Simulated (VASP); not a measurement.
Crystal: ZnS.

```xyz
4
Lattice="3.8069 0.0000 0.0000 -1.9034 3.2968 0.0000 0.0000 0.0000 6.2476" Properties=species:S:1:pos:R:3 pbc="T T T"
Zn    0.0000    2.1979    0.0337
Zn    1.9034    1.0989    3.1575
S     0.0000    2.1979    2.3716
S     1.9034    1.0989    5.4954
```

Base run:

* Program: VASP 6.6.1
* Functional: PBEsol
* Potentials or basis: VASP PAW PBE potentials, release 64 (Zn, S)
* Cutoff: 500 eV
* k mesh: 8 × 8 × 4
* Occupations: gaussian, width 0.05 eV
* Spin: no spin polarisation

Its results: band gap on the k mesh 2.07 eV; pressure -1.3 GPa.

Q: After a change of settings the same cell gave: band gap on the k mesh 2.38 eV; pressure 4.9 GPa. Which change was it?
A. functional from PBEsol to revPBE; dispersion from none to D4
B. functional from PBEsol to LDA; potentials or basis from VASP PAW PBE potentials, release 64 (Zn, S) to VASP PAW LDA potentials, release 64 (Zn, S)
C. functional from PBEsol to RPBE

A: C.

RPBE binds less tightly than PBEsol, so the same cell stands under more pressure.

Caveats: the PAW data sets were made with another functional, which shifts forces and pressure a little; the cell stands under pressure (at least some runs).

Wall-clock times with 4 atoms in the input: LDA single point, 71 s; PBEsol single point, 83 s; revPBE+D4 single point, 86 s; RPBE single point, 93 s. They ran on one MPI rank of Intel Xeon 8259CL. Launch command: `mpirun -np 1 vasp_std > vasp.out`. The times give a sense of scale, and aren't a controlled comparison. The hosts were shared with other jobs.
